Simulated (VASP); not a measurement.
# LiY (Cmcm) in VASP: further runs

Runs on LiY. Level: PBE. Tasks: single point, relaxation of cell and atoms.

Program: VASP 6.6.1. These are calculated values, not measurements. Logs are shortened: lines on timing, memory, paths and dates and some standing lists are left out, and cuts for length are marked.

### 1 The cell of the first run

The structure is orthorhombic, space group Cmcm (No. 63). Conventional cell: a = 3.401 Å, b = 12.440 Å, c = 5.052 Å, α = 90.00°, β = 90.00°, γ = 90.00°. Within 4.0 Å of Li (site symmetry m2m) lie 4 Li at 3.01 to 3.40 Å and 7 Y at 3.26 to 3.42 Å. Within 4.3 Å of Y (site symmetry m2m) lie 7 Li at 3.26 to 3.42 Å and 6 Y at 3.40 to 3.61 Å.

### 2 Single point, PBE

INCAR reads:

```
ALGO = Normal ; EDIFF = 1E-6
ENCUT = 520 ; GGA = PE
ISIF = 2 ; ISMEAR = 0
LASPH = T ; LCHARG = F
LREAL = F ; LWAVE = F
NBANDS = 22 ; NELM = 100
PREC = Accurate ; SIGMA = 0.1
```

KPOINTS reads:

```
k-points
0
Gamma
  6 6 4
```

POSCAR reads:

```
LiY
1.0
    1.7006610363     -6.2197789834      0.0000000000
    1.7006610363      6.2197789834      0.0000000000
    0.0000000000      0.0000000000      5.0523961712
Li Y
2 2
Direct
    0.9339424672      0.0660575328      0.7500000000
    0.0660575328      0.9339424672      0.2500000000
    0.6720433172      0.3279566828      0.7500000000
    0.3279566828      0.6720433172      0.2500000000
```

Potentials or basis: VASP PAW PBE potentials, release 64 (Li_sv, Y_sv).

The run is started by

```
> cat potpaw_PBE.64/Li_sv/POTCAR potpaw_PBE.64/Y_sv/POTCAR > POTCAR
> mpirun -np 1 vasp_std > vasp.out
```

OUTCAR:

```text
EDIFF = 1E-6
   ENCUT = 520
   GGA = PE
   ISIF = 2
   ISMEAR = 0
   LASPH = T
   LREAL = F
   NELM = 100
   PREC = Accurate

 ion  position               nearest neighbor table
   1  0.934  0.066  0.750-   3 3.26   4 3.32   4 3.32   4 3.32   4 3.32   3 3.42   3 3.42
   2  0.066  0.934  0.250-   4 3.26   3 3.32   3 3.32   3 3.32   3 3.32   4 3.42   4 3.42
   3  0.672  0.328  0.750-   1 3.26   2 3.32   2 3.32   2 3.32   2 3.32   1 3.42   1 3.42   4 3.61
                             4 3.61   4 3.61   4 3.61
   4  0.328  0.672  0.250-   2 3.26   1 3.32   1 3.32   1 3.32   1 3.32   2 3.42   2 3.42   3 3.61
                             3 3.61   3 3.61   3 3.61

  LATTYP: Found a base centered orthorhombic cell.
 ALAT       =     3.4013220726
 B/A-ratio  =     3.6572714084
 C/A-ratio  =     1.4854212754

  Lattice vectors:

 A1 = (   1.7006610363,  -6.2197789834,   0.0000000000)
 A2 = (   1.7006610363,   6.2197789834,   0.0000000000)
 A3 = (   0.0000000000,   0.0000000000,   5.0523961712)

Analysis of symmetry for initial positions (statically):
=====================================================================
 Subroutine PRICEL returns:
 Original cell was already a primitive cell.

 Routine SETGRP: Setting up the symmetry group for a
 base centered orthorhombic supercell.

 Subroutine GETGRP returns: Found  8 space group operations
 (whereof  4 operations were pure point group operations)
 out of a pool of  8 trial point group operations.

The static configuration has the point symmetry C_2h.
 The point group associated with its full space group is D_2h.

Analysis of symmetry for dynamics (positions and initial velocities):
=====================================================================
 Subroutine PRICEL returns:
 Original cell was already a primitive cell.

 Routine SETGRP: Setting up the symmetry group for a
 base centered orthorhombic supercell.

 Subroutine GETGRP returns: Found  8 space group operations
 (whereof  4 operations were pure point group operations)
 out of a pool of  8 trial point group operations.

The dynamic configuration has the point symmetry C_2h.
 The point group associated with its full space group is D_2h.

 Subroutine INISYM returns: Found  8 space group operations
 (whereof  4 operations are pure point group operations),
 and found     1 'primitive' translations

----------------------------------------------------------------------------------------

                                     Primitive cell

  volume of cell :     106.8858

  direct lattice vectors                    reciprocal lattice vectors
     1.700661036 -6.219778983  0.000000000     0.294003325 -0.080388709  0.000000000
     1.700661036  6.219778983  0.000000000     0.294003325  0.080388709  0.000000000
     0.000000000  0.000000000  5.052396171     0.000000000  0.000000000  0.197925888

  length of vectors
     6.448092630  6.448092630  5.052396171     0.304795505  0.304795505  0.197925888

  position of ions in fractional coordinates (direct lattice)
     0.933942467  0.066057533  0.750000000
     0.066057533  0.933942467  0.250000000
     0.672043317  0.327956683  0.750000000
     0.327956683  0.672043317  0.250000000

  ion indices of the primitive-cell ions
   primitive index   ion index
                 1           1
                 2           2
                 3           3
                 4           4

----------------------------------------------------------------------------------------

 KPOINTS: k-points

Automatic generation of k-mesh.
 Grid dimensions read from file:
 generate k-points for:    6    6    4

 Generating k-lattice:

  Cartesian coordinates                     Fractional coordinates (reciprocal lattice)
     0.049000554 -0.013398118  0.000000000     0.166666667  0.000000000  0.000000000
     0.049000554  0.013398118  0.000000000     0.000000000  0.166666667  0.000000000
     0.000000000  0.000000000  0.049481472     0.000000000  0.000000000  0.250000000

  Length of vectors
     0.050799251  0.050799251  0.049481472

  Shift w.r.t. Gamma in fractional coordinates (k-lattice)
     0.000000000  0.000000000  0.000000000

 Subroutine IBZKPT returns following result:
 ===========================================

 Found     39 irreducible k-points:

 Following reciprocal coordinates:
            Coordinates               Weight
  0.000000  0.000000  0.000000      1.000000
  0.166667  0.000000  0.000000      4.000000
  0.333333  0.000000  0.000000      4.000000
  0.500000 -0.000000  0.000000      2.000000
  0.166667  0.166667  0.000000      2.000000
  0.333333  0.166667  0.000000      4.000000
[... 16 lines left out ...]
  0.333333  0.333333  0.250000      4.000000
  0.500000  0.333333  0.250000      8.000000
 [... further k-points ...]
   k-points           NKPTS =     39   k-points in BZ     NKDIM =     39   number of bands    NBANDS=     22
   number of dos      NEDOS =    301   number of ions     NIONS =      4
   total plane-waves  NPLWV =  92160
   dimension x,y,z NGX =    48 NGY =   48 NGZ =   40
   dimension x,y,z NGXF=    96 NGYF=   96 NGZF=   80
   ions per type =               2   2
   NGX,Y,Z   is equivalent  to a cutoff of  12.38, 12.38, 13.16 a.u.
   NGXF,Y,Z  is equivalent  to a cutoff of  24.75, 24.75, 26.32 a.u.
 SYSTEM =  unknown system
   PREC   = accura    normal or accurate (medium, high low for compatibility)
   ISTART =      0    job   : 0-new  1-cont  2-samecut
   ICHARG =      2    charge: 1-file 2-atom 10-const
   ISPIN  =      1    spin polarized calculation?
   LNONCOLLINEAR =      F non collinear calculations
   LSORBIT =      F    spin-orbit coupling
   LASPH  =      T    aspherical Exc in radial PAW
   ENCUT  =  520.0 eV  38.22 Ry    6.18 a.u.  11.99 11.99  9.39*2*pi/ulx,y,z
   NELM   =    100;   NELMIN=  2; NELMDL= -5     # of ELM steps
   EDIFF  = 0.1E-05   stopping-criterion for ELM
   LREAL  =      F    real-space projection
   EDIFFG = 0.1E-04   stopping-criterion for IOM
   NSW    =      0    number of steps for IOM
   IBRION =     -1    ionic relax: 0-MD 1-quasi-New 2-CG
   NFREE  =      0    steps in history (QN), initial steepest desc. (CG)
   ISIF   =      2    stress and relaxation
   ISYM   =      2    0-nonsym 1-usesym 2-fastsym
   POTIM  = 0.5000    time-step for ionic-motion
   TEBEG  =    0.0;   TEEND  =   0.0 temperature during run
   PSTRESS=    0.0 pullay stress
   NELECT =      28.0000    total number of electrons
   NUPDOWN=      -1.0000    fix difference up-down
   EMIN   =  10.00;   EMAX   =-10.00  energy-range for DOS
   EFERMI =   0.00;   METHOD = LEGACY
   ISMEAR =     0;   SIGMA  =   0.10  broadening in eV -4-tet -1-fermi 0-gaus
   EFERMI_NEDOS =   21; number of points for ismear=-14 and -15
   IALGO  =     38    algorithm
   IMIX   =      4    mixing-type and parameters
     AMIX     =   0.40;   BMIX     =  1.00
     AMIX_MAG =   1.60;   BMIX_MAG =  1.00
  volume/ion in A,a.u.               =      26.72       180.33
  Fermi-wavevector in a.u.,A,eV,Ry     =   1.047500  1.979488 14.929085  1.097257
  Thomas-Fermi vector in A             =   2.182383
   LORBIT       =      0    0 simple, 1 ext, 2 COOP (PROOUT), +10 PAW based schemes
   GGA     = PE    functional components
   LHFCALC =     F    Hartree Fock is set to
   AEXX    =    0.0000 exact exchange contribution
   IVDW    =     0    specifies the selected vdW correction
   LEPSILON=     F    determine dielectric tensor
   LRPA    =     F    only Hartree local field effects (RPA)
 non-spin polarized calculation
 Gauss-broadening in eV      SIGMA  =   0.10
  energy-cutoff  :      520.00
  volume of cell :      106.89
 maximum number of plane-waves:      2900
   NGX = 23   NGY = 23   NGZ = 19

 number of electron      28.0000012 magnetization

 Free energy of the ion-electron system (eV)
  ---------------------------------------------------
  ext. energy  EPLUGINS =         0.00000000
  ---------------------------------------------------
  free energy    TOTEN  =       -16.14538362 eV

  energy without entropy =      -16.13162714  energy(sigma->0) =      -16.13850538

 E-fermi :   2.0606     XC(G=0):  -8.5080

 val. band max:        2.0495999969   @ k =   0.5000   0.3333   0.0000
 cond. band min:       2.1533904690   @ k =   0.5000   0.3333   0.0000
 fundamental gap:      0.1037904721
 Fermi energy:         2.0605519135

 k-point     1 :       0.0000    0.0000    0.0000
  band No.  band energies     occupation
      1     -43.8822      2.00000
      2     -43.8746      2.00000
      3     -40.8591      2.00000
      4     -40.8206      2.00000
      5     -20.9394      2.00000
      6     -20.9072      2.00000
[... 14 lines left out ...]
     21       5.4728      0.00000
     22       5.6830      0.00000

 k-point     2 :       0.1667    0.0000    0.0000
  band No.  band energies     occupation
      1     -43.8818      2.00000
      2     -43.8742      2.00000
      3     -40.8466      2.00000
      4     -40.8131      2.00000
      5     -20.9103      2.00000
      6     -20.8917      2.00000
[... 14 lines left out ...]
     21       5.5612      0.00000
     22       5.8054      0.00000

 k-point     3 :       0.3333    0.0000    0.0000
  band No.  band energies     occupation
      1     -43.8808      2.00000
      2     -43.8733      2.00000
      3     -40.8195      2.00000
      4     -40.8001      2.00000
      5     -20.9532      2.00000
      6     -20.9367      2.00000
[... 14 lines left out ...]
     21       5.7787      0.00000
     22       5.7895      0.00000
[... 476 lines left out ...]
 k-point    23 :       0.3333    0.3333    0.2500
  band No.  band energies     occupation
      1     -43.8797      2.00000
      2     -43.8744      2.00000
      3     -40.8165      2.00000
      4     -40.8030      2.00000
      5     -20.9562      2.00000
      6     -20.9464      2.00000
[... 14 lines left out ...]
     21       5.3966      0.00000
     22       5.7112      0.00000

 k-point    24 :       0.5000    0.3333    0.2500
  band No.  band energies     occupation
      1     -43.8806      2.00000
      2     -43.8753      2.00000
      3     -40.8416      2.00000
      4     -40.8181      2.00000
      5     -20.9240      2.00000
      6     -20.9038      2.00000
[... 14 lines left out ...]
     21       5.1731      0.00000
     22       5.4693      0.00000

 [... further k-points ...]

------------------------ aborting loop because EDIFF is reached ----------------------------------------

  FORCE on cell =-STRESS in cart. coord.  units (eV):
  Direction    XX          YY          ZZ          XY          YZ          ZX
  --------------------------------------------------------------------------------------
  -------------------------------------------------------------------------------------
  Total       -0.1217554     -0.0632838     -0.1555940      0.0000000      0.0000000      0.0000000
  in kB       -1.8250658     -0.9485996     -2.3322936      0.0000000      0.0000000      0.0000000
  external PRESSURE =      -1.7019863 kB  Pullay stress =       0.0000000 kB

 VOLUME and BASIS-vectors are now :
 -----------------------------------------------------------------------------
  energy-cutoff  :      520.00
  volume of cell :      106.89
      direct lattice vectors                 reciprocal lattice vectors
     1.700661036 -6.219778983  0.000000000     0.294003325 -0.080388709  0.000000000
     1.700661036  6.219778983  0.000000000     0.294003325  0.080388709  0.000000000
     0.000000000  0.000000000  5.052396171     0.000000000  0.000000000  0.197925888

 POSITION                                       TOTAL-FORCE (eV/Angst)
 -----------------------------------------------------------------------------------
      1.70066     -5.39805      3.78930         0.000000     -0.001546     -0.000000
      1.70066      5.39805      1.26310         0.000000      0.001546      0.000000
      1.70066     -2.14014      3.78930         0.000000     -0.023831      0.000000
      1.70066      2.14014      1.26310         0.000000      0.023831     -0.000000
 -----------------------------------------------------------------------------------
    total drift:                                0.000000      0.000000     -0.000000

  FREE ENERGIE OF THE ION-ELECTRON SYSTEM (eV)
  ---------------------------------------------------
  free  energy   TOTEN  =       -16.1453836157 eV

  energy  without entropy=      -16.1316271396  energy(sigma->0) =      -16.13850538
```

Run time: 55 s. Hardware: 1 thread of Intel Xeon 6975P-C (Granite Rapids), shared host; peak memory 0.34 GiB.

Results:

| Item | Value |
| --- | --- |
| Free energy | -16.1454 eV |
| Largest force | 0.024 eV/Å |
| Band gap on the k mesh | zero (bands 14 and 15 overlap by 0.26 eV) |

Forces on the atoms (eV/Å):
```
Li   0.000 -0.002  0.000
Li   0.000  0.002  0.000
Y    0.000 -0.024  0.000
Y    0.000  0.024  0.000
```

Levels at points of the mesh, in eV from the Fermi level:
| k point | band 10 | band 11 | band 12 | band 13 | band 14 | band 15 | band 16 | band 17 | band 18 | band 19 |
| --- | --- | --- | --- | --- | --- | --- | --- | --- | --- | --- |
| (0.00, 0.00, 0.00) | -22.58 | -4.28 | -1.44 | -0.88 | -0.66 | 0.27 | 0.90 | 1.19 | 2.05 | 2.36 |
| (0.50, 0.00, 0.00) | -22.83 | -1.60 | -1.08 | -0.45 | -0.38 | -0.16 | 0.27 | 1.15 | 1.55 | 2.43 |
| (0.50, 0.50, 0.00) | -22.58 | -3.62 | -2.81 | -0.80 | -0.38 | 0.13 | 0.82 | 0.88 | 2.39 | 3.02 |
| (0.00, 0.00, 0.50) | -22.61 | -2.79 | -2.79 | -0.76 | -0.76 | 0.43 | 0.43 | 1.44 | 1.44 | 2.76 |
| (0.50, 0.00, 0.50) | -22.80 | -1.09 | -1.09 | -0.29 | -0.29 | 0.38 | 0.38 | 0.78 | 0.78 | 2.65 |
| (0.50, 0.50, 0.50) | -22.61 | -2.57 | -2.57 | -1.24 | -1.24 | 0.58 | 0.58 | 1.43 | 1.43 | 2.91 |

Caveat: the cutoff is under 1.25 times the usual one of these potentials, so pressure, stress and relaxed cells hold a basis-set (Pulay) error.

### 3 Relaxation of cell and atoms, PBE

This run uses another cell than the first one, of 19.07 Å³/atom.

INCAR reads:

```
ALGO     = Normal         # electronic algorithm
EDIFF    = 1E-6           # SCF threshold, eV
EDIFFG   = -0.04          # ionic threshold
ENCUT    = 600            # plane-wave cutoff, eV
GGA      = PE             # functional
IBRION   = 2              # ionic algorithm
ISIF     = 3              # what is computed and relaxed
ISMEAR   = 0              # smearing method
LASPH    = T              # aspherical terms in the spheres
LCHARG   = F              # write CHGCAR
LREAL    = F              # projectors in reciprocal space
LWAVE    = F              # write WAVECAR
NELM     = 100            # most SCF steps
NSW      = 90             # ionic steps
PREC     = Accurate       # precision mode
SIGMA    = 0.1            # smearing width, eV
```

KPOINTS is that of step 2.

POSCAR reads:

```
LiY
1.0
    1.9376970770     -5.1126399227      0.0000000000
    1.9376970770      5.1126399227      0.0000000000
    0.0000000000      0.0000000000      3.8492090583
Li Y
2 2
Direct
    0.8540000000      0.1460000000      0.7500000000
    0.1460000000      0.8540000000      0.2500000000
    0.5500000000      0.4500000000      0.7500000000
    0.4500000000      0.5500000000      0.2500000000
```

Potentials or basis: VASP PAW PBE potentials, release 64 (Li_sv, Y_sv).

The run is started by

```
> cat potpaw_PBE.64/Li_sv/POTCAR potpaw_PBE.64/Y_sv/POTCAR > POTCAR
> mpirun -np 1 vasp_std > vasp.out
```

Run time: 7.3 min. Hardware: 1 thread of Intel Xeon 6975P-C (Granite Rapids), shared host; peak memory 0.33 GiB.

The run converged. Its results:

- Free energy: -15.5483 eV
- Relaxed volume: 25.17 Å³/atom
- Relaxed cell: a = 6.049 Å, b = 6.049 Å, c = 5.139 Å, α = 90.00°, β = 90.00°, γ = 147.63°
- Space group after relaxing (to 0.1 Å): Cmcm (No. 63)
- Energy gained by relaxing: 1415.6 meV/atom
- Ionic steps: 14
- Pressure after relaxing: 0.0 GPa
- Largest force after relaxing: 0.030 eV/Å
- Band gap on the k mesh: zero (bands 14 and 15 overlap by 0.27 eV)

Forces in eV/Å, atoms in the order of the input:
```
Li   0.000  0.030  0.000
Li   0.000 -0.030  0.000
Y    0.000 -0.030  0.000
Y    0.000  0.030  0.000
```

Stress tensor (GPa, compression positive):
```
-0.08  0.00  0.00
 0.00  0.21  0.00
 0.00  0.00 -0.07
```

Step by step:
```csv
step,energy change (eV),largest force (eV/Å),pressure (GPa),volume (Å³)
1,0.0000,8.7756,29.90,76.27
2,-5.0603,0.4337,-3.35,121.12
3,-5.0506,0.6122,-0.71,108.65
4,-5.1046,0.3506,-2.11,114.90
5,-5.3827,0.2356,-1.53,109.65
6,-5.5820,0.1592,-0.33,103.67
7,-5.3633,0.4759,4.51,91.16
8,-5.6220,0.1543,0.55,100.45
9,-5.6233,0.1681,0.77,99.71
10,-5.6567,0.1130,0.08,101.02
11,-5.6591,0.0904,-0.16,101.48
12,-5.6591,0.0921,-0.14,101.45
13,-5.6618,0.0576,-0.05,101.00
14,-5.6624,0.0303,0.02,100.67
```

Final structure:
```
Li Y
1.0
     1.68600   -5.80960    0.00000
     1.68600    5.80960    0.00000
     0.00000    0.00000    5.13906
Li Y
2 2
Direct
  0.85169 0.14831 0.75000
  0.14831 0.85169 0.25000
  0.59504 0.40496 0.75000
  0.40496 0.59504 0.25000
```

Levels at points of the mesh, in eV from the Fermi level:
| k point | band 10 | band 11 | band 12 | band 13 | band 14 | band 15 | band 16 | band 17 | band 18 |
| --- | --- | --- | --- | --- | --- | --- | --- | --- | --- |
| (0.00, 0.00, 0.00) | -22.76 | -4.31 | -1.32 | -0.59 | -0.55 | -0.12 | 0.17 | 0.87 | 3.19 |
| (0.50, 0.00, 0.00) | -22.86 | -1.79 | -1.07 | -0.88 | -0.59 | 0.38 | 0.39 | 0.56 | 1.31 |
| (0.50, 0.50, 0.00) | -22.76 | -3.45 | -2.80 | -0.67 | -0.25 | 0.25 | 0.27 | 0.31 | 3.20 |
| (0.00, 0.00, 0.50) | -22.78 | -2.87 | -2.87 | -0.48 | -0.48 | 0.15 | 0.15 | 1.17 | 1.17 |
| (0.50, 0.00, 0.50) | -22.86 | -1.26 | -1.26 | -0.31 | -0.31 | 0.31 | 0.31 | 1.59 | 1.59 |
| (0.50, 0.50, 0.50) | -22.79 | -2.67 | -2.67 | -1.02 | -1.02 | 0.22 | 0.22 | 1.24 | 1.24 |

Caveat: the k points lie up to 0.32 Å⁻¹ apart in the final cell; the cutoff is under 1.25 times the usual one of these potentials, so pressure, stress and relaxed cells hold a basis-set (Pulay) error; the volume moved by over 15 % at a fixed basis, so the end points are rough.

The gap in the log of VASP goes by the Fermi energy; the results here count the filled bands.